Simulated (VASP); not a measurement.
**Hf3ZrS8: single point with PBE**

The system is Hf3ZrS8.

```xyz
12
Lattice="6.8157 -3.6612 0.0002 6.8157 3.6612 0.0002 -0.0007 0.0000 6.3389" Properties=species:S:1:pos:R:3 pbc="T T T"
Zr    6.8153    0.0000    3.1697
Hf    6.8157    1.8330    0.0002
Hf    6.8157   -1.8330    0.0002
Hf   -0.0004    0.0000    3.1695
S     1.4449    0.0000    1.0585
S     8.2632    0.0000    1.0405
S     8.2630    1.8433    4.2333
S     8.2630   -1.8433    4.2333
S     5.3677    1.8433    2.1061
S     5.3677   -1.8433    2.1061
S     5.3675    0.0000    5.2989
S    12.1858    0.0000    5.2809
```

```
Program                : VASP 6.6.1
Task                   : single point
Functional             : PBE
Potentials or basis    : VASP PAW PBE potentials, release 64 (Zr_sv, Hf_pv, S)
Cutoff                 : 520 eV
k mesh                 : 4 × 4 × 4
Occupations            : gaussian, width 0.02 eV
Spin                   : no spin polarisation
Dipole correction      : no
Further INCAR settings : ALGO = Normal; EDIFF = 1e-06; NBANDS = 57
```

| Item | Value |
| --- | --- |
| Pressure | -0.4 GPa |
| Largest force | 0.069 eV/Å |
| Band gap on the k mesh | 1.20 eV (least direct gap 1.23 eV) |

Forces on the atoms (eV/Å):
```
Zr   0.000  0.000  0.000
Hf   0.000  0.002  0.000
Hf   0.000 -0.002  0.000
Hf   0.000  0.000  0.000
S   -0.069  0.000  0.001
S   -0.044  0.000 -0.035
S   -0.045  0.030  0.017
S   -0.045 -0.030  0.017
S    0.045  0.030 -0.017
S    0.045 -0.030 -0.017
S    0.044  0.000  0.035
S    0.069  0.000 -0.001
```

Stress tensor (GPa, compression positive):
```
-0.32  0.00  0.00
 0.00 -0.43  0.00
 0.00  0.00 -0.43
```

Levels at points of the mesh, in eV from the valence-band top:
| k point | band 42 | band 43 | band 44 | band 45 | band 46 | band 47 | band 48 | band 49 |
| --- | --- | --- | --- | --- | --- | --- | --- | --- |
| (0.00, 0.00, 0.00) | -1.04 | -0.45 | 0.00 | 0.00 | 1.31 | 1.94 | 1.96 | 2.37 |
| (0.50, 0.00, 0.00) | -1.05 | -1.05 | -0.39 | -0.38 | 2.15 | 2.29 | 2.37 | 2.39 |
| (0.50, 0.50, 0.00) | -1.06 | -1.00 | -0.02 | -0.02 | 1.21 | 1.94 | 1.96 | 2.38 |
| (0.00, 0.00, 0.50) | -0.89 | -0.86 | -0.39 | -0.38 | 1.20 | 1.23 | 1.60 | 1.76 |
| (0.50, 0.00, 0.50) | -0.78 | -0.76 | -0.66 | -0.63 | 1.82 | 1.98 | 2.05 | 2.15 |
| (0.50, 0.50, 0.50) | -0.88 | -0.86 | -0.60 | -0.57 | 1.29 | 1.32 | 1.56 | 1.71 |

Wall time 3.1 min on 4 MPI ranks on Intel(R) Xeon(R) Platinum 8488C (Sapphire Rapids), with other jobs on the host, peak memory 0.66 GiB a rank.

Caveat: spin-orbit coupling is left out, which moves the levels of the heavy elements. A k mesh can miss the band edges.
